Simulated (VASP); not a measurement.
Set up this calculation in VASP 6.6.1, as the native input.

```yaml
Task: single point
Functional: PBEsol
Potentials_or_basis: VASP PAW PBE potentials, release 64 (Ra_sv, H)
Cutoff: 500 eV
k_mesh: 6 × 6 × 6
Occupations: gaussian, width 0.05 eV
Spin: no spin polarisation
Dipole_correction: no
Further_INCAR_settings: ALGO = Normal; EDIFF = 1e-06; NBANDS = 13
```

The structure of RaH2 lies in POSCAR:

```
RaH2
1.0
    0.0000000000      3.1844797070      3.1844797070
    3.1844797070      0.0000000000      3.1844797070
    3.1844797070      3.1844797070      0.0000000000
Ra H
1 2
Direct
    0.0000000000      0.0000000000      0.0000000000
    0.2500000000      0.2500000000      0.2500000000
    0.7500000000      0.7500000000      0.7500000000
```

These files were run (other wordings do the same):

INCAR

```
PREC     = Accurate       # precision mode
ENCUT    = 500            # plane-wave cutoff, eV
EDIFF    = 1E-6           # SCF threshold, eV
ISMEAR   = 0              # smearing method
SIGMA    = 0.05           # smearing width, eV
LREAL    = F              # projectors in reciprocal space
LASPH    = T              # aspherical terms in the spheres
NELM     = 120            # most SCF steps
ALGO     = Normal         # electronic algorithm
ISIF     = 2              # what is computed and relaxed
LWAVE    = F              # write WAVECAR
LCHARG   = F              # write CHGCAR
GGA      = PS             # functional
NBANDS   = 13             # bands
GGA_COMPAT= F
```

KPOINTS

```
Automatic mesh
0
Gamma
  6 6 6
```

Potentials or basis: VASP PAW PBE potentials, release 64 (Ra_sv, H).

Command:

```console
$ cat potpaw_PBE.64/Ra_sv/POTCAR potpaw_PBE.64/H/POTCAR > POTCAR
$ mpirun -np 1 vasp_std > vasp.out
```

Results of the run:

| Item | Value |
| --- | --- |
| Pressure | 1.1 GPa |
| Band gap on the k mesh | 1.31 eV (least direct gap 1.32 eV) |

Caveat: the PAW data sets were made with another functional, which shifts forces and pressure a little; spin-orbit coupling is left out, which moves the levels of the heavy elements.

Wall time 32 s on 1 thread of Intel(R) Xeon(R) Platinum 8488C (Sapphire Rapids) (shared host), peak memory 0.21 GiB.
